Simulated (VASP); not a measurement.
Here is a VASP 6.6.1 calculation.

File INCAR:

```
  PREC = Accurate
  ENCUT = 520
  EDIFF = 1E-7
  ISMEAR = -1
  SIGMA = 0.1
  LREAL = False
  LASPH = True
  NELM = 60
  ALGO = Normal
  ISIF = 2
  LWAVE = False
  LCHARG = False
  GGA = PE
  NBANDS = 30
```

The input KPOINTS:

```
regular mesh
0
Gamma
  13 13 4
```

File POSCAR:

```
La
1.0
    3.7726980745      0.0000000000      0.0000000000
   -1.8863490372      3.2672523733      0.0000000000
    0.0000000000      0.0000000000     12.1127039097
La
4
Direct
    0.0000000000      1.0000000000      1.0000000000
    0.0000000000      1.0000000000      0.5000000000
    0.3333333333      0.6666666667      0.7500000000
    0.6666666667      0.3333333333      0.2500000000
```

Potentials or basis: VASP PAW PBE potentials, release 64 (La).

Run with:

```console
$ cat potpaw_PBE.64/La/POTCAR > POTCAR
$ mpirun -np 1 vasp_std > vasp.out
```

Q: What does it give for the band gap on the k mesh?

A: Zero (bands 22 and 23 overlap by 1.08 eV).

Q: Estimate the pressure.

A: 0.0 GPa.

Caveat: spin-orbit coupling is left out, which moves the levels of the heavy elements.

Run time: the PBE single point behind this (4 atoms in its input) took 3.8 min of wall time on one MPI rank of Intel Xeon Platinum 8488C (Sapphire Rapids). The host was shared with other jobs.
